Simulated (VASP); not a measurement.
Here is a VASP 6.6.1 calculation.

Contents of INCAR:

```
ALGO     = Normal         # electronic algorithm
EDIFF    = 1E-6           # SCF threshold, eV
ENCUT    = 520            # plane-wave cutoff, eV
GGA      = PE             # functional
ISIF     = 2              # what is computed and relaxed
ISMEAR   = 0              # smearing method
LASPH    = T              # aspherical terms in the spheres
LCHARG   = F              # write CHGCAR
LREAL    = F              # projectors in reciprocal space
LWAVE    = F              # write WAVECAR
NBANDS   = 29             # bands
NELM     = 80             # most SCF steps
PREC     = Accurate       # precision mode
SIGMA    = 0.1            # smearing width, eV
```

Contents of KPOINTS:

```
k-points
0
Gamma
  8 8 10
```

Contents of POSCAR:

```
CdC2
1.0
    4.7826949912      0.0000000000      0.0000000000
    0.0000000000      4.7826949912      0.0000000000
    0.0000000000      0.0000000000      3.5646184074
Cd C
2 4
Direct
    0.5000000000      0.0000000000      0.0000000000
    0.0000000000      0.5000000000      0.0000000000
    0.3439264356      0.3439264356      0.5000000000
    0.6560735644      0.3439264356      0.5000000000
    0.3439264356      0.6560735644      0.5000000000
    0.6560735644      0.6560735644      0.5000000000
```

Potentials or basis: VASP PAW PBE potentials, release 64 (Cd, C).

Run with:

```console
$ cat potpaw_PBE.64/Cd/POTCAR potpaw_PBE.64/C/POTCAR > POTCAR
$ mpirun -np 1 vasp_std > vasp.out
```

Task: What does it give for the largest force?

Result: 0.061 eV/Å.

Task: Predict the band gap on the k mesh.

Result: Zero (bands 20 and 21 overlap by 1.58 eV).

Task: Estimate the pressure.

Result: 0.8 GPa.

Stress tensor (GPa, compression positive):
```
0.73 0.00 0.00
0.00 0.73 0.00
0.00 0.00 0.89
```

Time and hardware: the PBE single point behind this (6 atoms in its input) needed 92 s on one MPI rank of Intel Xeon 6975P-C (Granite Rapids). The host was shared with other jobs.
